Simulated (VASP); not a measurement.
A run of VASP 6.6.1 is set up as follows.

File INCAR:

```
SYSTEM = Be2Si
ALGO = Normal
EDIFF = 1E-6
ENCUT = 600
GGA = PE
GGA_COMPAT = .FALSE.
ISIF = 2
ISMEAR = 0
ISYM = 0
LASPH = .TRUE.
LCHARG = .FALSE.
LREAL = .FALSE.
LWAVE = .FALSE.
NBANDS = 11
NELM = 120
PREC = Accurate
SIGMA = 0.1
```

File KPOINTS:

```
Automatic mesh
0
Gamma
  4 4 4
  0.5 0.5 0
```

The input POSCAR:

```
Be2Si
1.0
    0.0000000000      2.6400000000      2.6400000000
    2.6400000000      0.0000000000      2.6400000000
    2.6400000000      2.6400000000      0.0000000000
Be Si
2 1
Direct
    0.7500000000      0.7500000000      0.7500000000
    0.2500000000      0.2500000000      0.2500000000
    0.0000000000      0.0000000000      0.0000000000
```

Potentials or basis: VASP PAW PBE potentials, release 64 (Be, Si).

Run with:

```sh
$ cat potpaw_PBE.64/Be/POTCAR potpaw_PBE.64/Si/POTCAR > POTCAR
$ mpirun -np 1 vasp_std > vasp.out
```

(1) What does it give for the pressure?

(2) What does it give for the band gap on the k mesh?

Results:

(1) 0.5 GPa.

(2) zero (bands 4 and 5 overlap by 0.32 eV).

Caveat: the k points lie up to 0.52 Å⁻¹ apart.

The PBE single point behind this (3 atoms in its input) took 48 s on one MPI rank of Intel Xeon 8481C. The host was shared with other jobs, which can slow a run.
